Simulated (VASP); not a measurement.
**LiGe64 (a cell with a defect): single point with PBEsol**

LiGe64 (a cell with a defect):

```
Ge Li
1.0
    11.35118    0.00000    0.00000
     0.00000   11.35118    0.00000
     0.00000    0.00000   11.35118
Ge Li
64 1
Direct
  0.99862 0.99909 0.99902
  0.00045 0.00090 0.49989
  0.99895 0.49931 0.99911
  0.99973 0.50040 0.49952
  0.49887 0.99940 0.99911
  0.49993 0.00020 0.49952
  0.49896 0.49943 0.99907
  0.50471 0.50515 0.50812
  0.12282 0.12329 0.12539
  0.12640 0.12689 0.62302
  0.12164 0.62966 0.12048
  0.12315 0.62472 0.62674
  0.62918 0.12213 0.12048
  0.62426 0.12362 0.62673
  0.62305 0.62351 0.12681
  0.63000 0.63049 0.62886
  0.24462 0.24507 0.99576
  0.25157 0.25204 0.49780
  0.25036 0.75194 0.99788
  0.24545 0.75343 0.50413
  0.75146 0.25084 0.99788
  0.75297 0.24590 0.50413
  0.74822 0.74867 0.00159
  0.75180 0.75227 0.49923
  0.36994 0.37043 0.11644
  0.37569 0.37615 0.62549
  0.37472 0.87537 0.12504
  0.37578 0.87618 0.62545
  0.87491 0.37518 0.12504
  0.87569 0.37626 0.62544
  0.87420 0.87468 0.12467
  0.87603 0.87649 0.62554
  0.24954 0.99979 0.24950
  0.24951 0.00084 0.74827
  0.24266 0.50426 0.24543
  0.24974 0.50028 0.74996
  0.75055 0.99942 0.24994
  0.74976 0.99917 0.75092
  0.75043 0.49960 0.25069
  0.75083 0.49991 0.75099
  0.37548 0.12467 0.37389
  0.37519 0.12426 0.87360
  0.37085 0.63244 0.37916
  0.37480 0.62537 0.87463
  0.87568 0.12455 0.37465
  0.87591 0.12535 0.87366
  0.87529 0.62557 0.37508
  0.87427 0.62558 0.87631
  0.99932 0.25000 0.24951
  0.00035 0.25000 0.74828
  0.99894 0.75103 0.24995
  0.99871 0.75022 0.75092
  0.50377 0.24314 0.24543
  0.49982 0.25020 0.74996
  0.49915 0.75090 0.25070
  0.49942 0.75131 0.75100
  0.12421 0.37594 0.37389
  0.12382 0.37564 0.87360
  0.12411 0.87614 0.37465
  0.12489 0.87638 0.87366
  0.63198 0.37130 0.37915
  0.62490 0.37526 0.87462
  0.62511 0.87576 0.37508
  0.62514 0.87472 0.87631
  0.43732 0.43780 0.31228
```

```
Program             : VASP 6.6.1
Task                : single point
Functional          : PBEsol
Potentials or basis : VASP PAW PBE potentials, release 64 (Ge_d, Li_sv)
Cutoff              : 650 eV
k mesh              : 1 × 1 × 1
Occupations         : fermi-dirac, width 0.05 eV
Spin                : no spin polarisation
```

```yaml
Largest_force: 0.150 eV/Å
```

Forces in eV/Å, atoms in the order of the input:
```
Ge  -0.003 -0.003  0.009
Ge   0.010  0.010  0.009
Ge  -0.006  0.029  0.017
Ge  -0.007 -0.012  0.006
Ge   0.028 -0.006  0.017
Ge  -0.012 -0.007  0.006
Ge  -0.032 -0.032 -0.013
Ge  -0.080 -0.079 -0.099
Ge  -0.018 -0.019  0.013
Ge   0.020  0.019 -0.019
Ge   0.022  0.016 -0.025
Ge  -0.009 -0.012  0.006
Ge   0.015  0.021 -0.025
Ge  -0.012 -0.011  0.008
Ge  -0.007 -0.007  0.011
Ge   0.021  0.021 -0.004
Ge  -0.021 -0.021  0.004
Ge   0.008  0.007 -0.011
Ge   0.012  0.009 -0.007
Ge  -0.016 -0.023  0.025
Ge   0.011  0.010 -0.007
Ge  -0.022 -0.016  0.024
Ge  -0.019 -0.020  0.020
Ge   0.019  0.018 -0.013
Ge   0.079  0.079  0.100
Ge   0.032  0.031  0.013
Ge   0.012  0.008 -0.006
Ge  -0.028  0.005 -0.016
Ge   0.007  0.012 -0.006
Ge   0.006 -0.028 -0.015
Ge  -0.010 -0.011 -0.009
Ge   0.003  0.003 -0.009
Ge  -0.007 -0.004  0.021
Ge   0.010  0.008  0.002
Ge  -0.002 -0.046  0.000
Ge  -0.006 -0.017  0.004
Ge  -0.008 -0.004  0.006
Ge   0.008 -0.001  0.011
Ge   0.002 -0.026  0.019
Ge  -0.013  0.017  0.005
Ge   0.026 -0.001 -0.018
Ge  -0.017  0.013 -0.005
Ge   0.046  0.002  0.000
Ge   0.017  0.006 -0.004
Ge   0.004  0.008 -0.006
Ge   0.001 -0.007 -0.011
Ge   0.004  0.008 -0.022
Ge  -0.008 -0.010 -0.001
Ge  -0.004 -0.007  0.021
Ge   0.008  0.010  0.001
Ge  -0.004 -0.007  0.006
Ge  -0.001  0.008  0.012
Ge  -0.045 -0.003  0.000
Ge  -0.020 -0.005  0.004
Ge  -0.027  0.002  0.018
Ge   0.018 -0.012  0.005
Ge  -0.002  0.028 -0.018
Ge   0.013 -0.017 -0.005
Ge   0.007  0.003 -0.006
Ge  -0.008  0.001 -0.012
Ge   0.002  0.045  0.001
Ge   0.005  0.020 -0.004
Ge   0.007  0.005 -0.022
Ge  -0.011 -0.009 -0.002
Li   0.000 -0.001 -0.001
```

Levels at points of the mesh, in eV from the Fermi level:
| k point | band 446 | band 447 | band 448 | band 449 | band 450 | band 451 | band 452 | band 453 |
| --- | --- | --- | --- | --- | --- | --- | --- | --- |
| (0.00, 0.00, 0.00) | -1.34 | -0.09 | -0.01 | 0.00 | 0.02 | 0.07 | 0.08 | 0.08 |

Run time: 6.9 min on 4 MPI ranks on AMD EPYC 7R13 Processor (Zen 3), on a shared host, peak memory 0.53 GiB a rank.

Caveat: the k points lie up to 0.55 Å⁻¹ apart; the cell carries a net charge on a neutralising background, which shifts energy and pressure; the cell is charged against a uniform background, so pressure and absolute levels hang on convention; the PAW data sets were made with another functional, which shifts forces and pressure a little.
